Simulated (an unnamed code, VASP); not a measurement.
## Two plane-wave programs on Ca

INCAR

```
ALGO     = Normal         # electronic algorithm
EDIFF    = 1E-6           # SCF threshold, eV
ENCUT    = 520            # plane-wave cutoff, eV
GGA      = PS             # functional
ISIF     = 2              # what is computed and relaxed
ISMEAR   = -1             # smearing method
LASPH    = T              # aspherical terms in the spheres
LCHARG   = F              # write CHGCAR
LREAL    = F              # projectors in reciprocal space
LWAVE    = F              # write WAVECAR
NBANDS   = 17             # bands
NELM     = 100            # most SCF steps
PREC     = Accurate       # precision mode
SIGMA    = 0.05           # smearing width, eV
```

File KPOINTS:

```
k-points
0
Gamma
  9 9 9
```

POSCAR

```
Ca
1.0
    0.0000000000      4.1399901006      4.1399901006
    4.1399901006      0.0000000000      4.1399901006
    4.1399901006      4.1399901006      0.0000000000
Ca
2
Direct
   -0.1250000000     -0.1250000000     -0.1250000000
    0.1250000000      0.1250000000      0.1250000000
```

Input for the unnamed code:

```yaml
crystal:
  lattice:
    - [0.0, 4.1399901006, 4.1399901006]
    - [4.1399901006, 0.0, 4.1399901006]
    - [4.1399901006, 4.1399901006, 0.0]
  atoms:
    - { symbol: Ca, position: [-0.125, -0.125, -0.125] }
    - { symbol: Ca, position: [0.125, 0.125, 0.125] }
kpoints:
  mp_grid: { grid: [9, 9, 9] }
scf:
  occupations: { method: fermi_dirac, width: 0.05 }
hamiltonian:
  xc: pbesol
  pseudopotentials: { kind: paw }
output:
  forces: true
  stress: true
  eigenvalues: true
  populations: true
```

Change from the starting cell: volume scaled by 0.95, PAW files.

Alike in both runs: task single point; functional PBEsol; k mesh 9 × 9 × 9; occupations fermi-dirac, width 0.05 eV; no spin polarisation.

|  | VASP | unnamed code |
| --- | --- | --- |
| version | VASP 6.6.1 | unnamed code |
| potentials or method | VASP PAW PBE potentials, release 64 (Ca_sv) | PAW with the unnamed code's default frozen-core files, scalar-relativistic |
| plane-wave cutoff (eV) | 520 | 420 |
| valence electrons in the cell | 20 | 20 |

```tsv
	VASP	unnamed code	unnamed code less VASP
pressure (GPa)	0.3	0.3	+0.01
```

VASP's potentials were made for PBE, not for PBEsol. The functional is the same, so the differences come from potentials, cutoffs and numerics.

Run times:

|  | unnamed code | VASP |
| --- | --- | --- |
| wall time | 4.4 s | not given |
| run on | 1 thread | 1 core |
| processor | Arm Neoverse V1 | AMD EPYC 9R14 (Zen 4) |
| launch command | `dft run input.yaml --threads 1 --pin off --max-ram 2048MiB --backend cpu --events-out ev --progress --plain --runs-dir out` | `mpirun -np 1 vasp_std > vasp.out` |

Each time is that of a single run on a shared host, so it is rough. A time includes anything else that the run computed. The unnamed code was a development build.
